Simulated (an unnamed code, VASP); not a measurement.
Li2ZrO2 in VASP and in the unnamed code

```xyz
10
Lattice="3.2558 0.0000 0.0000 -1.6279 2.8196 0.0000 0.0000 0.0000 13.3491" Properties=species:S:1:pos:R:3 pbc="T T T"
Li    0.0000    0.0000    8.0815
Li    0.0000    0.0000    5.2676
Li    0.0000    0.0000    1.4070
Li    0.0000    0.0000   11.9422
Zr    1.6279    0.9399   10.0119
Zr    0.0000    1.8798    3.3373
O     1.6279    0.9399    0.0088
O     0.0000    1.8798   13.3403
O     0.0000    1.8798    6.6834
O     1.6279    0.9399    6.6657
```

Change from the starting cell: species swapped into the La2Rh2I type (P6_3/mmc, No. 194).

Alike in both runs: task relaxation of cell and atoms; functional PBE; k mesh 6 × 6 × 2; occupations gaussian, width 0.1 eV; no spin polarisation.

|  | VASP | unnamed code |
| --- | --- | --- |
| version | VASP 6.6.1 | unnamed code |
| potentials or method | VASP PAW PBE potentials, release 64 (Li_sv, Zr_sv, O), cutoff 600 eV | scalar-relativistic, plane waves, PAW |
| valence electrons in the cell | 60 | 60 |

The unnamed code gave:

* gap on the k mesh at the Fermi level, each at its own relaxed structure (eV): none
* relaxed volume (Å³/atom): 16.24
* relaxed length of the cell vector where the two differ most in proportion (Å): 17.356

**Question.** Which values does VASP return?

**Answer.** gap on the k mesh at the Fermi level, each at its own relaxed structure (eV): none; relaxed volume (Å³/atom): 14.99; relaxed length of the cell vector where the two differ most in proportion (Å): 16.029.

A gap of «none» marks a metal or a gap that the smearing closes. One of these differences is far larger than is usual between the two programs; its cause wasn't traced.

The k mesh is coarse, so the values compare programs but aren't converged. Noted on VASP's run: the cutoff is under 1.25 times that of the potentials, so the pressure is a little rough; the volume moved by over 15 %.

How long it took:

- unnamed code: 138 s of wall time on 1 thread of an Arm Neoverse V1, started by `dft run input.yaml --threads 1 --pin off --max-ram 2560MiB --backend cpu --events-out ev --progress --plain --runs-dir out`.

Each run was timed once on a host shared with other jobs, which can slow it. The unnamed code's time covers its whole relaxation, of 25 steps. The unnamed code was a development build.
